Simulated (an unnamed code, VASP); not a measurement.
## Two plane-wave programs on Ge

Contents of INCAR:

```
ALGO = Normal ; EDIFF = 1E-6
ENCUT = 500 ; GGA = CA
GGA_COMPAT = F ; ISIF = 2
ISMEAR = 0 ; LASPH = T
LCHARG = F ; LREAL = F
LWAVE = F ; NBANDS = 36
NELM = 120 ; PREC = Accurate
SIGMA = 0.1
```

The input KPOINTS:

```
k-points
0
Gamma
  4 4 6
```

File POSCAR:

```
Ge
1.0
    4.0476365071      0.0000000000      0.0000000000
    0.0000000000      5.7242224438      0.0000000000
    0.0000000000      0.0000000000      3.8894778188
Ge
4
Direct
    0.0000000000      0.0000000000      0.0000000000
    0.5000000000      0.5000000000      0.5000000000
    0.0000000000      0.2500000000      0.5000000000
    0.5000000000      0.7500000000      0.0000000000
```

Input for the unnamed code:

```yaml
crystal:
  lattice:
    - [4.0476365071, 0.0, 0.0]
    - [0.0, 5.7242224438, 0.0]
    - [0.0, 0.0, 3.8894778188]
  atoms:
    - { symbol: Ge, position: [0.0, 0.0, 0.0] }
    - { symbol: Ge, position: [0.5, 0.5, 0.5] }
    - { symbol: Ge, position: [0.0, 0.25, 0.5] }
    - { symbol: Ge, position: [0.5, 0.75, 0.0] }
basis:
  ecutwfc: 420
kpoints:
  mp_grid: { grid: [4, 4, 6] }
hamiltonian:
  xc: lda
scf:
  occupations: { method: gaussian, width: 0.1 }
output:
  forces: true
  stress: true
  eigenvalues: true
```

Alike in both runs: task single point; functional LDA; k mesh 4 × 4 × 6; occupations gaussian, width 0.1 eV; no spin polarisation.

|  | VASP | unnamed code |
| --- | --- | --- |
| version | VASP 6.6.1 | unnamed code |
| potentials or method | VASP PAW LDA potentials, release 64 (Ge_d) | scalar-relativistic, plane waves, PAW |
| plane-wave cutoff (eV) | 500 | 420 |
| valence electrons in the cell | 56 | 56 |

|  | VASP | unnamed code | unnamed code less VASP |
| --- | --- | --- | --- |
| gap on the k mesh at the Fermi level (eV) | none | none | - |
| pressure (GPa) | -0.4 | -0.5 | -0.08 |
| traceless stress, the component that is largest in VASP (GPa) | 3.55 | 3.52 | -0.034 |
| rms of the force components (eV/Å) | 0.212 | 0.209 | -0.0037 |

LDA's correlation is that of Perdew and Zunger in VASP and of Perdew and Wang (1992) in the unnamed code. Atom by atom the forces differ by 0.004 eV/Å (rms over components). A gap of «none» marks a metal or a gap that the smearing closes.

The k mesh is coarse, so the values compare programs but aren't converged.

How long it took:

|  | unnamed code | VASP |
| --- | --- | --- |
| wall time | 1.6 s | not given |
| run on | 4 threads | 1 core |
| processor | Intel Xeon Platinum 8223CL (Skylake/Cascade Lake) | virtual AMD Turin |
| launch command | `dft run input.yaml --threads 4 --pin off --max-ram 8192MiB --backend cpu --events-out ev --progress --plain --runs-dir out` | `mpirun -np 1 vasp_std > vasp.out` |

Each run was timed once on a host shared with other jobs, which can slow it. A time includes anything else that the run computed. The unnamed code was a development build.
